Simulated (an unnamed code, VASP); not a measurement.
# Ga2Sb2CO in VASP and in the unnamed code

```
CELL_PARAMETERS angstrom
4.33438 0.00000 0.00000
-2.16719 3.75368 0.00000
0.00000 0.00000 23.31974
ATOMIC_POSITIONS crystal
Sb 0.00000 0.00000 0.17153
Sb 0.33333 0.66667 0.33016
Ga 0.33333 0.66667 0.20947
Ga 0.66667 0.33333 0.36320
O 0.11111 0.55556 0.52186
C 0.11111 0.55556 0.57118
```

Alike in both runs: task single point; functional PBE; dispersion D3(BJ); k mesh 6 × 6 × 1; occupations gaussian, width 0.1 eV; no spin polarisation.

|  | VASP | unnamed code |
| --- | --- | --- |
| version | VASP 6.6.1 | unnamed code |
| potentials or method | VASP PAW PBE potentials, release 64 (Sb_d_GW, Ga_d, O, C) | scalar-relativistic, plane waves, PAW |
| plane-wave cutoff (eV) | 520 | 420 |
| valence electrons in the cell | 66 | 66 |

VASP gave:

- gap on the k mesh at the Fermi level (eV): 0.04
- least direct gap on the mesh (eV): 0.14
- rms of the force components (eV/Å): 0.241

Q: What did the unnamed code give for the same quantities?

A: gap on the k mesh at the Fermi level (eV): 0.04; least direct gap on the mesh (eV): 0.15; rms of the force components (eV/Å): 0.508.

One of these differences is far larger than is usual between the two programs; its cause wasn't traced.

Neither program's run includes spin-orbit coupling. Noted on VASP's run: the standard files for N, O and F lose accuracy on very short bonds.

Time and hardware:

|  | VASP | unnamed code |
| --- | --- | --- |
| wall time | not given | 20 s |
| run on | 1 core | 1 thread |
| processor | AMD EPYC 7R43 (Zen 3) | Arm Neoverse V2 |
| launch command | `mpirun -np 1 vasp_std > vasp.out` | `dft run input.yaml --threads 1 --pin off --max-ram 3072MiB --backend cpu --events-out ev --progress --plain --runs-dir out` |

Each time is that of a single run on a host shared with other jobs, which can slow it. A run may also have computed things that aren't shown. The unnamed code was a development build. These times show the scale of the cost.
